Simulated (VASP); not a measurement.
# SnSe2 (P-3m1) in VASP: relaxation of cell and atoms with PBE+D3(BJ)

Aim: the relaxation of cell and atoms of SnSe2 with PBE+D3(BJ).

Everything below comes from runs of VASP 6.6.1. Logs are shortened: lines on timing, memory, paths and dates and some standing lists are left out, and cuts for length are marked.

### 1 The cell of the first run

Symmetry: P-3m1, No. 164, trigonal system. Conventional cell: a = 3.840 Å, b = 3.840 Å, c = 6.013 Å, α = 90.00°, β = 90.00°, γ = 120.00°. Within 3.6 Å of Sn (site symmetry -3m) lie 6 Se at 2.73 Å. Within 3.6 Å of Se (site symmetry 3m) lie 3 Sn at 2.73 Å and 3 Se at 3.59 Å.

### 2 Relaxation of cell and atoms, PBE+D3(BJ)

File INCAR:

```
SYSTEM = SnSe2
PREC = Accurate
ENCUT = 500
EDIFF = 1E-7
ISMEAR = 0
SIGMA = 0.02
LREAL = .FALSE.
LASPH = .TRUE.
NELM = 120
ALGO = Normal
ISIF = 3
LWAVE = .FALSE.
LCHARG = .FALSE.
GGA = PE
IVDW = 12
IBRION = 2
NSW = 100
EDIFFG = -0.002
GGA_COMPAT = .FALSE.
NELMIN = 4
```

File KPOINTS:

```
Automatic mesh
0
G
  12 12 6
  0 0 0
```

File POSCAR:

```
SnSe2
1.0
    3.8395747765      0.0000000000      0.0000000000
   -1.9197873882      3.3251692962      0.0000000000
    0.0000000000      0.0000000000      6.0129976894
Sn Se
1 2
Direct
    0.0000000000      0.0000000000      0.0000000000
    0.3333333333      0.6666666667      0.2650183146
    0.6666666667      0.3333333333      0.7349816854
```

Potentials or basis: VASP PAW PBE potentials, release 64 (Sn_d, Se).

Started as:

```console
$ cat potpaw_PBE.64/Sn_d/POTCAR potpaw_PBE.64/Se/POTCAR > POTCAR
$ mpirun -np 1 vasp_std > vasp.out
```

OUTCAR:

```text
SYSTEM = SnSe2
   PREC = Accurate
   ENCUT = 500
   EDIFF = 1E-7
   ISMEAR = 0
   LREAL = .FALSE.
   LASPH = .TRUE.
   NELM = 120
   ISIF = 3
   GGA = PE
   IVDW = 12
   IBRION = 2
   NSW = 100
   EDIFFG = -0.002
   NELMIN = 4
 IVDW          = 12

 ion  position               nearest neighbor table
   1  0.000  0.000  0.000-   2 2.73   3 2.73   2 2.73   3 2.73   3 2.73   2 2.73
   2  0.333  0.667  0.265-   1 2.73   1 2.73   1 2.73
   3  0.667  0.333  0.735-   1 2.73   1 2.73   1 2.73

  LATTYP: Found a hexagonal cell.
 ALAT       =     3.8395747765
 C/A-ratio  =     1.5660582329

  Lattice vectors:

 A1 = (   3.8395747765,   0.0000000000,   0.0000000000)
 A2 = (  -1.9197873882,   3.3251692962,   0.0000000000)
 A3 = (   0.0000000000,   0.0000000000,   6.0129976894)

Analysis of symmetry for initial positions (statically):
=====================================================================
 Subroutine PRICEL returns:
 Original cell was already a primitive cell.

 Routine SETGRP: Setting up the symmetry group for a
 hexagonal supercell.

 Subroutine GETGRP returns: Found 12 space group operations
 (whereof 12 operations were pure point group operations)
 out of a pool of 24 trial point group operations.

The static configuration has the point symmetry D_3d.

Analysis of symmetry for dynamics (positions and initial velocities):
=====================================================================
 Subroutine PRICEL returns:
 Original cell was already a primitive cell.

 Routine SETGRP: Setting up the symmetry group for a
 hexagonal supercell.

 Subroutine GETGRP returns: Found 12 space group operations
 (whereof 12 operations were pure point group operations)
 out of a pool of 24 trial point group operations.

The dynamic configuration has the point symmetry D_3d.

 Subroutine INISYM returns: Found 12 space group operations
 (whereof 12 operations are pure point group operations),
 and found     1 'primitive' translations

----------------------------------------------------------------------------------------

                                     Primitive cell

  volume of cell :      76.7694

  direct lattice vectors                    reciprocal lattice vectors
     3.839574777  0.000000000  0.000000000     0.260445507  0.150368284  0.000000000
    -1.919787388  3.325169296  0.000000000     0.000000000  0.300736567  0.000000000
     0.000000000  0.000000000  6.012997689     0.000000000  0.000000000  0.166306400

  length of vectors
     3.839574777  3.839574776  6.012997689     0.300736567  0.300736567  0.166306400

  position of ions in fractional coordinates (direct lattice)
     0.000000000  0.000000000  0.000000000
     0.333333333  0.666666667  0.265018315
     0.666666667  0.333333333  0.734981685

  ion indices of the primitive-cell ions
   primitive index   ion index
                 1           1
                 2           2
                 3           3

----------------------------------------------------------------------------------------

 KPOINTS: Automatic mesh

Automatic generation of k-mesh.
 Grid dimensions read from file:
 generate k-points for:   12   12    6

 Generating k-lattice:

  Cartesian coordinates                     Fractional coordinates (reciprocal lattice)
     0.021703792  0.012530690  0.000000000     0.083333333  0.000000000  0.000000000
     0.000000000  0.025061381  0.000000000     0.000000000  0.083333333  0.000000000
     0.000000000  0.000000000  0.027717733     0.000000000  0.000000000  0.166666667

  Length of vectors
     0.025061381  0.025061381  0.027717733

  Shift w.r.t. Gamma in fractional coordinates (k-lattice)
     0.000000000  0.000000000  0.000000000

 Subroutine IBZKPT returns following result:
 ===========================================

 Found    100 irreducible k-points:

 Following reciprocal coordinates:
            Coordinates               Weight
  0.000000  0.000000  0.000000      1.000000
  0.083333 -0.000000  0.000000      6.000000
  0.166667 -0.000000  0.000000      6.000000
  0.250000 -0.000000  0.000000      6.000000
  0.333333  0.000000  0.000000      6.000000
  0.416667  0.000000  0.000000      6.000000
[... 16 lines left out ...]
  0.166667 -0.000000  0.166667      6.000000
  0.000000  0.166667  0.166667      6.000000
 [... further k-points ...]
   k-points           NKPTS =    100   k-points in BZ     NKDIM =    100   number of bands    NBANDS=     17
   number of dos      NEDOS =    301   number of ions     NIONS =      3
   total plane-waves  NPLWV =  37632
   dimension x,y,z NGX =    28 NGY =   28 NGZ =   48
   dimension x,y,z NGXF=    56 NGYF=   56 NGZF=   96
   ions per type =               1   2
   NGX,Y,Z   is equivalent  to a cutoff of  12.12, 12.12, 13.27 a.u.
   NGXF,Y,Z  is equivalent  to a cutoff of  24.25, 24.25, 26.54 a.u.
 SYSTEM =  SnSe2
   PREC   = accura    normal or accurate (medium, high low for compatibility)
   ISTART =      0    job   : 0-new  1-cont  2-samecut
   ICHARG =      2    charge: 1-file 2-atom 10-const
   ISPIN  =      1    spin polarized calculation?
   LNONCOLLINEAR =      F non collinear calculations
   LSORBIT =      F    spin-orbit coupling
   LASPH  =      T    aspherical Exc in radial PAW
   ENCUT  =  500.0 eV  36.75 Ry    6.06 a.u.   7.00  7.00 10.96*2*pi/ulx,y,z
   NELM   =    120;   NELMIN=  4; NELMDL= -5     # of ELM steps
   EDIFF  = 0.1E-06   stopping-criterion for ELM
   LREAL  =      F    real-space projection
   EDIFFG = -.2E-02   stopping-criterion for IOM
   NSW    =    100    number of steps for IOM
   IBRION =      2    ionic relax: 0-MD 1-quasi-New 2-CG
   NFREE  =      1    steps in history (QN), initial steepest desc. (CG)
   ISIF   =      3    stress and relaxation
   ISYM   =      2    0-nonsym 1-usesym 2-fastsym
   POTIM  = 0.5000    time-step for ionic-motion
   TEBEG  =    0.0;   TEEND  =   0.0 temperature during run
   PSTRESS=    0.0 pullay stress
   NELECT =      26.0000    total number of electrons
   NUPDOWN=      -1.0000    fix difference up-down
   EMIN   =  10.00;   EMAX   =-10.00  energy-range for DOS
   EFERMI =   0.00;   METHOD = LEGACY
   ISMEAR =     0;   SIGMA  =   0.02  broadening in eV -4-tet -1-fermi 0-gaus
   EFERMI_NEDOS =   21; number of points for ismear=-14 and -15
   IALGO  =     38    algorithm
   IMIX   =      4    mixing-type and parameters
     AMIX     =   0.40;   BMIX     =  1.00
     AMIX_MAG =   1.60;   BMIX_MAG =  1.00
  volume/ion in A,a.u.               =      25.59       172.69
  Fermi-wavevector in a.u.,A,eV,Ry     =   1.141134  2.156431 17.717326  1.302187
  Thomas-Fermi vector in A             =   2.277835
   LORBIT       =      0    0 simple, 1 ext, 2 COOP (PROOUT), +10 PAW based schemes
   GGA     = PE    functional components
   LHFCALC =     F    Hartree Fock is set to
   AEXX    =    0.0000 exact exchange contribution
   IVDW    =    12    specifies the selected vdW correction
   LEPSILON=     F    determine dielectric tensor
   LRPA    =     F    only Hartree local field effects (RPA)
 conjugate gradient relaxation of ions
 non-spin polarized calculation
 Gauss-broadening in eV      SIGMA  =   0.02
  energy-cutoff  :      500.00
  volume of cell :       76.77
 maximum number of plane-waves:      1962
   NGX = 13   NGY = 13   NGZ = 21

--------------------------------------- Ionic step        1  -------------------------------------------

 number of electron      26.0000015 magnetization

 Free energy of the ion-electron system (eV)
  ---------------------------------------------------
  ext. energy  EPLUGINS =         0.00000000
  ---------------------------------------------------
  free energy    TOTEN  =       -11.80726017 eV

  energy without entropy =      -11.80726017  energy(sigma->0) =      -11.80726017

------------------------ aborting loop because EDIFF is reached ----------------------------------------

 Edisp (eV)   -1.09118

 E8    (eV) :    -0.4776

  FORCE on cell =-STRESS in cart. coord.  units (eV):
  Direction    XX          YY          ZZ          XY          YZ          ZX
  --------------------------------------------------------------------------------------
  -------------------------------------------------------------------------------------
  Total       0.02804     0.02804     0.03367     0.00000    -0.00000     0.00000
  in kB       0.58522     0.58522     0.70273     0.00000    -0.00000     0.00000
  external pressure =        0.62 kB  Pullay stress =        0.00 kB
[... 100 lines left out ...]
  FREE ENERGIE OF THE ION-ELECTRON SYSTEM (eV)
  ---------------------------------------------------
  free  energy   TOTEN  =       -12.8984587590 eV

  energy  without entropy=      -12.8984587590  energy(sigma->0) =      -12.89845876

[... ionic steps 4 to 8 ...]

--------------------------------------- Ionic step        9  -------------------------------------------

 number of electron      26.0000015 magnetization

------------------------ aborting loop because EDIFF is reached ----------------------------------------

 Edisp (eV)   -1.09143

 E8    (eV) :    -0.4777
[... 71 lines left out ...]
  energy  without entropy=      -12.8984735797  energy(sigma->0) =      -12.89847358

--------------------------------------- Ionic step       11  -------------------------------------------

 number of electron      26.0000015 magnetization

 Free energy of the ion-electron system (eV)
  ---------------------------------------------------
  ext. energy  EPLUGINS =         0.00000000
  ---------------------------------------------------
  free energy    TOTEN  =       -11.80677017 eV

  energy without entropy =      -11.80677017  energy(sigma->0) =      -11.80677017

 E-fermi :   4.6043     XC(G=0):  -9.5641

 val. band max:        4.4514933392   @ k =   0.0833   0.0833   0.0000
 cond. band min:       4.7855696498   @ k =   0.0000   0.4167   0.3333
 fundamental gap:      0.3340763106
 Fermi energy:         4.6042823047

 k-point     1 :       0.0000    0.0000    0.0000
  band No.  band energies     occupation
      1     -16.9741      2.00000
      2     -16.9741      2.00000
      3     -16.9402      2.00000
      4     -16.9290      2.00000
      5     -16.9290      2.00000
      6      -9.5087      2.00000
[... 9 lines left out ...]
     16       8.9044      0.00000
     17       8.9044      0.00000
[... 443 lines left out ...]
      1     -16.9843      2.00000
      2     -16.9654      2.00000
      3     -16.9365      2.00000
      4     -16.9316      2.00000
      5     -16.9279      2.00000
      6      -9.1928      2.00000
[... 9 lines left out ...]
     16       9.1459      0.00000
     17       9.4449      0.00000

 [... further k-points ...]

------------------------ aborting loop because EDIFF is reached ----------------------------------------

 Edisp (eV)   -1.09171

 E8    (eV) :    -0.4779

  FORCE on cell =-STRESS in cart. coord.  units (eV):
  Direction    XX          YY          ZZ          XY          YZ          ZX
  --------------------------------------------------------------------------------------
  -------------------------------------------------------------------------------------
  Total      -0.00203    -0.00203    -0.00030    -0.00000     0.00000     0.00000
  in kB      -0.04230    -0.04230    -0.00633    -0.00000     0.00000     0.00000
  external pressure =       -0.03 kB  Pullay stress =        0.00 kB
[... 18 lines left out ...]
  FREE ENERGIE OF THE ION-ELECTRON SYSTEM (eV)
  ---------------------------------------------------
  free  energy   TOTEN  =       -12.8984764731 eV

  energy  without entropy=      -12.8984764731  energy(sigma->0) =      -12.89847647

 reached required accuracy - stopping structural energy minimisation
```

Wall time 10 min (1 thread of Oxide Virtual Turin-like, shared host); peak memory 0.26 GiB.

What came out:

| Quantity | Value |
| --- | --- |
| Free energy | -12.8985 eV |
| Relaxed volume | 25.58 Å³/atom |
| Relaxed cell | a = 3.841 Å, b = 3.841 Å, c = 6.006 Å, α = 90.00°, β = 90.00°, γ = 120.00° |
| Space group after relaxing (to 0.1 Å) | P-3m1 (No. 164) |
| Energy gained by relaxing | 0.0 meV/atom |
| Ionic steps | 11 |
| Pressure after relaxing | 0.0 GPa |
| Band gap on the k mesh | 0.33 eV (least direct gap 0.80 eV) |
| Dispersion energy per atom | -0.364 eV |

Final structure:
```yaml
crystal:
  lattice:
    - [3.84107, 0.00000, 0.00000]
    - [-1.92054, 3.32647, 0.00000]
    - [0.00000, 0.00000, 6.00594]
  atoms:
    - { symbol: Sn, position: [0.00000, 0.00000, 0.00000] }
    - { symbol: Se, position: [0.33333, 0.66667, 0.26552] }
    - { symbol: Se, position: [0.66667, 0.33333, 0.73448] }
```

Levels at points of the mesh, in eV from the valence-band top:
| k point | band 11 | band 12 | band 13 | band 14 | band 15 | band 16 |
| --- | --- | --- | --- | --- | --- | --- |
| (0.00, 0.00, 0.00) | -0.58 | -0.58 | -0.14 | 0.67 | 2.89 | 4.45 |
| (0.50, 0.00, 0.00) | -2.69 | -1.71 | -0.40 | 1.08 | 3.47 | 4.86 |
| (0.00, 0.00, 0.50) | -0.92 | -0.32 | -0.32 | 2.36 | 2.74 | 4.07 |
| (0.50, 0.00, 0.50) | -2.08 | -1.13 | -1.02 | 0.58 | 3.87 | 4.49 |

Caveat: semilocal functionals underestimate gaps, and a narrow one can read as zero; spin-orbit coupling is left out, which moves the levels of the heavy elements. A k mesh can miss the band edges.
